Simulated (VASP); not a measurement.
Write the native input for VASP 6.6.1 that does the following.

* Task: single point
* Functional: r2SCAN
* Potentials or basis: VASP PAW PBE potentials, release 64 (Ti_sv, O)
* Cutoff: 660 eV
* k mesh: 12 × 12 × 10
* Occupations: gaussian, width 0.03 eV
* Spin: no spin polarisation
* Dipole correction: no
* Further INCAR settings: ALGO = Normal; EDIFF = 1e-06; NBANDS = 16

TiO:

```
Ti O
1.0
     3.03100    0.00000    0.00000
    -1.51550    2.62492    0.00000
     0.00000    0.00000    3.23770
Ti O
1 1
Direct
  0.66667 0.33333 0.00000
  0.04286 0.08572 0.50000
```

This cell differs from its parent crystal: atom 2 (O) moved by (+0.225, +0.000) A along y and z.

One way to write it, as run:

POSCAR

```
TiO
1.0
    3.0309987015      0.0000000000      0.0000000000
   -1.5154993507      2.6249218743      0.0000000000
    0.0000000000      0.0000000000      3.2377000000
Ti O
1 1
Direct
    0.6666666667      0.3333333333      0.0000000000
    0.0428584184      0.0857168368      0.5000000000
```

INCAR.step1

```
PREC = Accurate
ENCUT = 660
ISMEAR = 0
SIGMA = 0.03
LREAL = F
LASPH = T
NELM = 120
NBANDS = 16
GGA = PE
ALGO = Normal
EDIFF = 1E-5
LWAVE = T
LCHARG = F
GGA_COMPAT = F
```

INCAR.step2

```
PREC = Accurate
ENCUT = 660
EDIFF = 1E-6
ISMEAR = 0
SIGMA = 0.03
LREAL = F
LASPH = T
NELM = 120
ALGO = Normal
ISIF = 2
LWAVE = F
LCHARG = F
METAGGA = R2SCAN
LMIXTAU = T
NBANDS = 16
ISTART = 1
GGA_COMPAT = F
```

KPOINTS

```
regular mesh
0
Gamma
  12 12 10
```

Potentials or basis: VASP PAW PBE potentials, release 64 (Ti_sv, O).

Run with:

```bash
$ cat potpaw_PBE.64/Ti_sv/POTCAR potpaw_PBE.64/O/POTCAR > POTCAR
$ cp INCAR.step1 INCAR
$ mpirun -np 1 vasp_std > vasp.out
$ cp INCAR.step2 INCAR
$ mpirun -np 1 vasp_std > vasp.out
```

Results of the run:

- Pressure: -37.5 GPa
- Largest force: 0.441 eV/Å
- Band gap on the k mesh: 0.16 eV (least direct gap 0.60 eV)

Caveat: the cell differs from its parent crystal (atom 2 (O) moved by (+0.225, +0.000) A along y and z); the stress differs along the axes, from -51 to -23 GPa; semilocal functionals underestimate gaps, and a narrow one can read as zero; the PAW data sets were made with another functional, which shifts forces and pressure a little.

Run time: 10 min on 1 thread of Intel Xeon 8259CL (shared host), peak memory 0.28 GiB.
